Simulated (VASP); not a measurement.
# BN (R3m) in VASP: a series of runs, part 2 of 2

VASP 6.6.1. Earlier steps stand in the parts before.

### 4 Single point, r2SCAN

Contents of POSCAR:

```
BN
1.0
    0.0000000000      1.8130010000      1.8130010000
    1.8130010000      0.0000000000      1.8130010000
    1.8130010000      1.8130010000      0.0000000000
B N
1 1
Direct
    0.0000000000      0.0000000000      0.0000000000
    0.7261162458      0.7579612514      0.7579612514
```

Contents of INCAR.step1:

```
  PREC = Accurate
  ENCUT = 1460
  ISMEAR = 0
  SIGMA = 0.05
  LREAL = F
  LASPH = T
  NELM = 120
  NBANDS = 11
  GGA = PE
  ALGO = Normal
  EDIFF = 1E-5
  LWAVE = T
  LCHARG = F
  GGA_COMPAT = F
```

Contents of INCAR.step2:

```
  PREC = Accurate
  ENCUT = 1460
  EDIFF = 1E-6
  ISMEAR = 0
  SIGMA = 0.05
  LREAL = F
  LASPH = T
  NELM = 120
  ALGO = Normal
  ISIF = 2
  LWAVE = F
  LCHARG = F
  METAGGA = R2SCAN
  LMIXTAU = T
  NBANDS = 11
  ISTART = 1
  GGA_COMPAT = F
```

Contents of KPOINTS:

```
regular mesh
0
Gamma
  12 12 12
```

Potentials or basis: VASP PAW PBE potentials, release 64 (B_h, N_h).

Started as:

```sh
cat potpaw_PBE.64/B_h/POTCAR potpaw_PBE.64/N_h/POTCAR > POTCAR
cp INCAR.step1 INCAR
mpirun -np 1 vasp_std > vasp.out
cp INCAR.step2 INCAR
mpirun -np 1 vasp_std > vasp.out
```

OUTCAR:

```text
PREC = Accurate
   ENCUT = 1460
   EDIFF = 1E-6
   ISMEAR = 0
   LREAL = F
   LASPH = T
   NELM = 120
   ISIF = 2
   METAGGA = R2SCAN
   ISTART = 1

 ion  position               nearest neighbor table
   1  0.000  0.000  0.000-
   2  0.726  0.758  0.758-

  LATTYP: Found a face centered cubic cell.
 ALAT       =     3.6260020000

  Lattice vectors:

 A1 = (   0.0000000000,   1.8130010000,   1.8130010000)
 A2 = (   1.8130010000,   0.0000000000,   1.8130010000)
 A3 = (   1.8130010000,   1.8130010000,   0.0000000000)

Analysis of symmetry for initial positions (statically):
=====================================================================
 Subroutine PRICEL returns:
 Original cell was already a primitive cell.

 Routine SETGRP: Setting up the symmetry group for a
 face centered cubic supercell.

 Subroutine GETGRP returns: Found  6 space group operations
 (whereof  6 operations were pure point group operations)
 out of a pool of 48 trial point group operations.

The static configuration has the point symmetry C_3v.

[... 167 lines left out ...]
 k-point     1 :       0.0000    0.0000    0.0000
  band No.  band energies     occupation
      1     -12.3839      2.00000
      2       8.2358      2.00000
      3       9.0596      2.00000
      4       9.0596      2.00000
      5      18.0919      0.00000
      6      18.0919      0.00000
      7      18.7405      0.00000
      8      19.7345      0.00000
      9      34.7341      0.00000
     10      37.3889      0.00000
     11      37.3889      0.00000
[... 309 lines left out ...]
 k-point    24 :       0.4167    0.0833    0.0000
  band No.  band energies     occupation
      1      -8.9288      2.00000
      2      -0.7970      2.00000
      3       6.6029      2.00000
      4       6.7468      2.00000
      5      19.3043      0.00000
      6      20.3773      0.00000
      7      21.1625      0.00000
      8      24.9011      0.00000
      9      31.5876      0.00000
     10      35.2655      0.00000
     11      36.4713      0.00000

 [... further k-points ...]

------------------------ aborting loop because EDIFF is reached ----------------------------------------

  FORCE on cell =-STRESS in cart. coord.  units (eV):
  Direction    XX          YY          ZZ          XY          YZ          ZX
  --------------------------------------------------------------------------------------
  -------------------------------------------------------------------------------------
  Total       -0.3579397     -0.3579397     -0.3579397     -0.0450869      0.0450869     -0.0450869
  in kB      -48.1167498    -48.1167498    -48.1167498     -6.0608960      6.0608960     -6.0608960
  external PRESSURE =     -48.1167498 kB  Pullay stress =       0.0000000 kB

 VOLUME and BASIS-vectors are now :
 -----------------------------------------------------------------------------
  energy-cutoff  :     1460.00
  volume of cell :       11.92
      direct lattice vectors                 reciprocal lattice vectors
     0.000000000  1.813001000  1.813001000    -0.275785838  0.275785838  0.275785838
     1.813001000  0.000000000  1.813001000     0.275785838 -0.275785838  0.275785838
     1.813001000  1.813001000  0.000000000     0.275785838  0.275785838 -0.275785838

 POSITION                                       TOTAL-FORCE (eV/Angst)
 -----------------------------------------------------------------------------------
      0.00000      0.00000      0.00000         0.763296     -0.763296     -0.763296
      2.74837      2.69063      2.69063        -0.763296      0.763296      0.763296
 -----------------------------------------------------------------------------------
    total drift:                                0.000359     -0.000359     -0.000359

  FREE ENERGIE OF THE ION-ELECTRON SYSTEM (eV)
  ---------------------------------------------------
  free  energy   TOTEN  =       -19.1693035247 eV

  energy  without entropy=      -19.1693035247  energy(sigma->0) =      -19.16930352
```

OSZICAR.step1:

```text
N       E                     dE             d eps       ncg     rms          rms(c)
DAV:   1     0.307370522409E+02    0.30737E+02   -0.84288E+03  4158   0.161E+03
DAV:   2    -0.163365240949E+02   -0.47074E+02   -0.44435E+02  5642   0.218E+02
DAV:   3    -0.183641850572E+02   -0.20277E+01   -0.20210E+01  5040   0.393E+01
DAV:   4    -0.183715987200E+02   -0.74137E-02   -0.74130E-02  4577   0.276E+00
DAV:   5    -0.183716268180E+02   -0.28098E-04   -0.28098E-04  4856   0.174E-01    0.599E+00
DAV:   6    -0.175123266394E+02    0.85930E+00   -0.29753E+00  4307   0.957E+00    0.232E+00
DAV:   7    -0.174518318101E+02    0.60495E-01   -0.12352E-01  4779   0.292E+00    0.122E+00
DAV:   8    -0.174395159045E+02    0.12316E-01   -0.38063E-02  4736   0.140E+00    0.144E-01
DAV:   9    -0.174397851166E+02   -0.26921E-03   -0.24430E-03  4445   0.334E-01    0.714E-02
DAV:  10    -0.174398389081E+02   -0.53791E-04   -0.23885E-04  4772   0.132E-01    0.125E-02
DAV:  11    -0.174398453253E+02   -0.64173E-05   -0.21025E-05  4639   0.418E-02
   1 F= -.17439845E+02 E0= -.17439845E+02  d E =-.265094E-23
```

Wall time 4.5 min (1 thread of Intel Xeon Platinum 8175M at 2.50GHz (Skylake/Cascade Lake), shared host); peak memory 0.25 GiB.

What came out:

| Property | Result |
| --- | --- |
| Free energy | -19.1693 eV |
| Pressure | -4.8 GPa |
| Largest force | 1.322 eV/Å |
| Band gap on the k mesh | 4.70 eV (least direct gap 9.03 eV) |

Forces in eV/Å, atoms in the order of the input:
```
B    0.763 -0.763 -0.763
N   -0.763  0.763  0.763
```

Levels at points of the mesh, in eV from the valence-band top:
```
           k point  band 1  band 2  band 3  band 4  band 5  band 6  band 7  band 8
(0.00, 0.00, 0.00)  -21.44   -0.82    0.00    0.00    9.03    9.03    9.68   10.67
(0.50, 0.00, 0.00)  -17.21  -11.40   -2.16   -2.16   10.42   11.36   11.36   16.32
(0.00, 0.50, 0.00)  -17.19  -11.20   -2.66   -1.91   10.28   10.45   11.91   15.94
(0.50, 0.50, 0.00)  -15.80   -9.53   -5.42   -5.18    4.70    9.46   18.64   19.22
```

Caveat: the cell differs from its parent crystal (all N atoms moved +0.050 Å, as atom 2 towards its neighbour atom 1 (B) at 1.570 Å); the cell stands under tension; the PAW data sets were made with another functional, which shifts forces and pressure a little. A k mesh can miss the band edges.

### 5 Single point, r2SCAN

Changes to POSCAR since step 4:

```diff
@@ -9,2 +9,2 @@
     0.0000000000      0.0000000000      0.0000000000
-    0.7261162458      0.7579612514      0.7579612514
+    0.7082034302      0.7639321899      0.7639321899
```

Contents of INCAR.step1:

```
PREC = Accurate
ENCUT = 1460
ISMEAR = 0
SIGMA = 0.05
LREAL = False
LASPH = True
NELM = 120
NBANDS = 11
GGA = PE
ALGO = Normal
EDIFF = 1E-5
LWAVE = True
LCHARG = False
GGA_COMPAT = False
```

Contents of INCAR.step2:

```
PREC = Accurate
ENCUT = 1460
EDIFF = 1E-6
ISMEAR = 0
SIGMA = 0.05
LREAL = False
LASPH = True
NELM = 120
ALGO = Normal
ISIF = 2
LWAVE = False
LCHARG = False
METAGGA = R2SCAN
LMIXTAU = True
NBANDS = 11
ISTART = 1
GGA_COMPAT = False
```

Contents of KPOINTS:

```
Automatic mesh
0
Gamma
  12 12 12
```

Potentials or basis: VASP PAW PBE potentials, release 64 (B_h, N_h).

Started as:

```sh
cat potpaw_PBE.64/B_h/POTCAR potpaw_PBE.64/N_h/POTCAR > POTCAR
cp INCAR.step1 INCAR
mpirun -np 1 vasp_std > vasp.out
cp INCAR.step2 INCAR
mpirun -np 1 vasp_std > vasp.out
```

OUTCAR:

```text
PREC = Accurate
   ENCUT = 1460
   EDIFF = 1E-6
   ISMEAR = 0
   LREAL = False
   LASPH = True
   NELM = 120
   ISIF = 2
   METAGGA = R2SCAN
   ISTART = 1

 ion  position               nearest neighbor table
   1  0.000  0.000  0.000-
   2  0.708  0.764  0.764-

  LATTYP: Found a face centered cubic cell.
 ALAT       =     3.6260020000

  Lattice vectors:

 A1 = (   0.0000000000,   1.8130010000,   1.8130010000)
 A2 = (   1.8130010000,   0.0000000000,   1.8130010000)
 A3 = (   1.8130010000,   1.8130010000,   0.0000000000)

Analysis of symmetry for initial positions (statically):
=====================================================================
 Subroutine PRICEL returns:
 Original cell was already a primitive cell.

 Routine SETGRP: Setting up the symmetry group for a
 face centered cubic supercell.

 Subroutine GETGRP returns: Found  6 space group operations
 (whereof  6 operations were pure point group operations)
 out of a pool of 48 trial point group operations.

The static configuration has the point symmetry C_3v.

Analysis of symmetry for dynamics (positions and initial velocities):
=====================================================================
 Subroutine PRICEL returns:
 Original cell was already a primitive cell.

 Routine SETGRP: Setting up the symmetry group for a
 face centered cubic supercell.

 Subroutine GETGRP returns: Found  6 space group operations
 (whereof  6 operations were pure point group operations)
 out of a pool of 48 trial point group operations.

The dynamic configuration has the point symmetry C_3v.

 Subroutine INISYM returns: Found  6 space group operations
 (whereof  6 operations are pure point group operations),
 and found     1 'primitive' translations

----------------------------------------------------------------------------------------

                                     Primitive cell

  volume of cell :      11.9186

  direct lattice vectors                    reciprocal lattice vectors
     0.000000000  1.813001000  1.813001000    -0.275785838  0.275785838  0.275785838
     1.813001000  0.000000000  1.813001000     0.275785838 -0.275785838  0.275785838
     1.813001000  1.813001000  0.000000000     0.275785838  0.275785838 -0.275785838

  length of vectors
     2.563970603  2.563970603  2.563970603     0.477675083  0.477675083  0.477675083

  position of ions in fractional coordinates (direct lattice)
     0.000000000  0.000000000  0.000000000
     0.708203430  0.763932190  0.763932190

  ion indices of the primitive-cell ions
   primitive index   ion index
                 1           1
                 2           2

----------------------------------------------------------------------------------------

 KPOINTS: Automatic mesh

Automatic generation of k-mesh.
 Grid dimensions read from file:
 generate k-points for:   12   12   12

 Generating k-lattice:

  Cartesian coordinates                     Fractional coordinates (reciprocal lattice)
    -0.022982153  0.022982153  0.022982153     0.083333333  0.000000000  0.000000000
     0.022982153 -0.022982153  0.022982153     0.000000000  0.083333333  0.000000000
     0.022982153  0.022982153 -0.022982153     0.000000000  0.000000000  0.083333333

  Length of vectors
     0.039806257  0.039806257  0.039806257

  Shift w.r.t. Gamma in fractional coordinates (k-lattice)
     0.000000000  0.000000000  0.000000000

 Subroutine IBZKPT returns following result:
 ===========================================

 Found    189 irreducible k-points:

 Following reciprocal coordinates:
            Coordinates               Weight
  0.000000  0.000000  0.000000      1.000000
  0.083333  0.000000  0.000000      2.000000
  0.000000  0.083333  0.000000      6.000000
  0.166667  0.000000  0.000000      2.000000
  0.000000  0.166667  0.000000      6.000000
  0.250000  0.000000  0.000000      2.000000
[... 16 lines left out ...]
  0.083333  0.000000  0.333333      6.000000
  0.416667  0.083333  0.000000      6.000000
 [... further k-points ...]
   k-points           NKPTS =    189   k-points in BZ     NKDIM =    189   number of bands    NBANDS=     11
   number of dos      NEDOS =    301   number of ions     NIONS =      2
   total plane-waves  NPLWV =  32768
   dimension x,y,z NGX =    32 NGY =   32 NGZ =   32
   dimension x,y,z NGXF=    64 NGYF=   64 NGZF=   64
   ions per type =               1   1
   NGX,Y,Z   is equivalent  to a cutoff of  20.75, 20.75, 20.75 a.u.
   NGXF,Y,Z  is equivalent  to a cutoff of  41.50, 41.50, 41.50 a.u.
 SYSTEM =  unknown system
   PREC   = accura    normal or accurate (medium, high low for compatibility)
   ISTART =      1    job   : 0-new  1-cont  2-samecut
   ICHARG =      0    charge: 1-file 2-atom 10-const
   ISPIN  =      1    spin polarized calculation?
   LNONCOLLINEAR =      F non collinear calculations
   LSORBIT =      F    spin-orbit coupling
   LASPH  =      T    aspherical Exc in radial PAW
   ENCUT  = 1460.0 eV 107.31 Ry   10.36 a.u.   7.99  7.99  7.99*2*pi/ulx,y,z
   NELM   =    120;   NELMIN=  2; NELMDL=  0     # of ELM steps
   EDIFF  = 0.1E-05   stopping-criterion for ELM
   LREAL  =      F    real-space projection
   EDIFFG = 0.1E-04   stopping-criterion for IOM
   NSW    =      0    number of steps for IOM
   IBRION =     -1    ionic relax: 0-MD 1-quasi-New 2-CG
   NFREE  =      0    steps in history (QN), initial steepest desc. (CG)
   ISIF   =      2    stress and relaxation
   ISYM   =      2    0-nonsym 1-usesym 2-fastsym
   POTIM  = 0.5000    time-step for ionic-motion
   TEBEG  =    0.0;   TEEND  =   0.0 temperature during run
   PSTRESS=    0.0 pullay stress
   NELECT =       8.0000    total number of electrons
   NUPDOWN=      -1.0000    fix difference up-down
   EMIN   =  10.00;   EMAX   =-10.00  energy-range for DOS
   EFERMI =   0.00;   METHOD = LEGACY
   ISMEAR =     0;   SIGMA  =   0.05  broadening in eV -4-tet -1-fermi 0-gaus
   EFERMI_NEDOS =   21; number of points for ismear=-14 and -15
   IALGO  =     38    algorithm
   IMIX   =      4    mixing-type and parameters
     AMIX     =   0.40;   BMIX     =  1.00
     AMIX_MAG =   1.60;   BMIX_MAG =  1.00
  volume/ion in A,a.u.               =       5.96        40.22
  Fermi-wavevector in a.u.,A,eV,Ry     =   1.433387  2.708709 27.954506  2.054598
  Thomas-Fermi vector in A             =   2.552911
   LORBIT       =      0    0 simple, 1 ext, 2 COOP (PROOUT), +10 PAW based schemes
   METAGGA = R2SCAN    functional components
   LHFCALC =     F    Hartree Fock is set to
   AEXX    =    0.0000 exact exchange contribution
   IVDW    =     0    specifies the selected vdW correction
   LEPSILON=     F    determine dielectric tensor
   LRPA    =     F    only Hartree local field effects (RPA)
 non-spin polarized calculation
 Gauss-broadening in eV      SIGMA  =   0.05
  energy-cutoff  :     1460.00
  volume of cell :       11.92
 maximum number of plane-waves:      1540
   NGX = 15   NGY = 15   NGZ = 15

 number of electron       8.0000000 magnetization

 Free energy of the ion-electron system (eV)
  ---------------------------------------------------
  ext. energy  EPLUGINS =         0.00000000
  ---------------------------------------------------
  free energy    TOTEN  =       -19.09823131 eV

  energy without entropy =      -19.09823131  energy(sigma->0) =      -19.09823131

 E-fermi :   9.5086     XC(G=0): -13.7062

 val. band max:        9.2479478619   @ k =   0.0000   0.0000   0.0000
 cond. band min:      13.7060801825   @ k =   0.5000   0.5000   0.0000
 fundamental gap:      4.4581323206
 Fermi energy:         9.5086457952

 k-point     1 :       0.0000    0.0000    0.0000
  band No.  band energies     occupation
      1     -12.3902      2.00000
      2       7.7871      2.00000
      3       9.2479      2.00000
      4       9.2479      2.00000
      5      17.9374      0.00000
      6      17.9374      0.00000
      7      19.0152      0.00000
      8      19.8768      0.00000
      9      34.6908      0.00000
     10      37.3926      0.00000
     11      37.3926      0.00000
[... 309 lines left out ...]
 k-point    24 :       0.4167    0.0833    0.0000
  band No.  band energies     occupation
      1      -8.9543      2.00000
      2      -0.9292      2.00000
      3       6.6700      2.00000
      4       6.8256      2.00000
      5      19.3781      0.00000
      6      20.4068      0.00000
      7      21.2936      0.00000
      8      25.0529      0.00000
      9      31.2710      0.00000
     10      35.0913      0.00000
     11      36.1202      0.00000

 [... further k-points ...]

------------------------ aborting loop because EDIFF is reached ----------------------------------------

  FORCE on cell =-STRESS in cart. coord.  units (eV):
  Direction    XX          YY          ZZ          XY          YZ          ZX
  --------------------------------------------------------------------------------------
  -------------------------------------------------------------------------------------
  Total       -0.2261037     -0.2261037     -0.2261037     -0.1368212      0.1368212     -0.1368212
  in kB      -30.3944391    -30.3944391    -30.3944391    -18.3924597     18.3924597    -18.3924597
  external PRESSURE =     -30.3944391 kB  Pullay stress =       0.0000000 kB

 VOLUME and BASIS-vectors are now :
 -----------------------------------------------------------------------------
  energy-cutoff  :     1460.00
  volume of cell :       11.92
      direct lattice vectors                 reciprocal lattice vectors
     0.000000000  1.813001000  1.813001000    -0.275785838  0.275785838  0.275785838
     1.813001000  0.000000000  1.813001000     0.275785838 -0.275785838  0.275785838
     1.813001000  1.813001000  0.000000000     0.275785838  0.275785838 -0.275785838

 POSITION                                       TOTAL-FORCE (eV/Angst)
 -----------------------------------------------------------------------------------
      0.00000      0.00000      0.00000         1.441741     -1.441741     -1.441741
      2.77002      2.66898      2.66898        -1.441741      1.441741      1.441741
 -----------------------------------------------------------------------------------
    total drift:                                0.001279     -0.001278     -0.001278

  FREE ENERGIE OF THE ION-ELECTRON SYSTEM (eV)
  ---------------------------------------------------
  free  energy   TOTEN  =       -19.0982313063 eV

  energy  without entropy=      -19.0982313063  energy(sigma->0) =      -19.09823131
```

OUTCAR.step1:

```text
PREC = Accurate
   ENCUT = 1460
   ISMEAR = 0
   LREAL = False
   LASPH = True
[... 557 lines left out ...]
      0.00000      0.00000      0.00000         1.434657     -1.434657     -1.434657
      2.77002      2.66898      2.66898        -1.434657      1.434657      1.434657
 -----------------------------------------------------------------------------------
    total drift:                               -0.000222      0.000222      0.000222

  FREE ENERGIE OF THE ION-ELECTRON SYSTEM (eV)
  ---------------------------------------------------
  free  energy   TOTEN  =       -17.3690622173 eV

  energy  without entropy=      -17.3690622173  energy(sigma->0) =      -17.36906222
```

It took 5.5 min on 1 thread of AMD EPYC 7R43 (Zen 3), shared host; peak memory 0.22 GiB.

What came out:

| Property | Result |
| --- | --- |
| Free energy | -19.0982 eV |
| Pressure | -3.0 GPa |
| Largest force | 2.497 eV/Å |
| Band gap on the k mesh | 4.46 eV (least direct gap 8.69 eV) |

Forces on the atoms (eV/Å):
```
B    1.442 -1.442 -1.442
N   -1.442  1.442  1.442
```

Stress tensor (GPa, compression positive):
```
-3.04 -1.84 -1.84
-1.84 -3.04  1.84
-1.84  1.84 -3.04
```

Caveat: the cell differs from its parent crystal (all N atoms moved +0.087 Å, as atom 2 towards its neighbour atom 1 (B) at 1.570 Å); the cell stands under tension; the PAW data sets were made with another functional, which shifts forces and pressure a little. A k mesh can miss the band edges.

### 6 Summary

| cell | gap on the mesh (eV) | pressure (GPa) | largest force (eV/Å) |
| --- | --- | --- | --- |
| as given, atomic positions A | 4.46 | -4.9 | 1.05 |
| as given, atomic positions B | 4.38 | -2.2 | 2.92 |
| as given, atomic positions C | 4.70 | -4.8 | 1.32 |
| as given, atomic positions D | 4.46 | -3.0 | 2.50 |

Alike in all rows: task single point; level r2SCAN; potentials or basis VASP PAW PBE potentials, release 64 (B_h, N_h); no spin polarisation; k mesh 12 × 12 × 12; cutoff (eV) 1460; smearing gaussian 0.05 eV.

Caveats: the PAW data sets were made with another functional, which shifts forces and pressure a little; the cell stands under tension (at least some runs).

Total energies depend on the potentials used, so only differences within one code and one set of settings carry meaning.
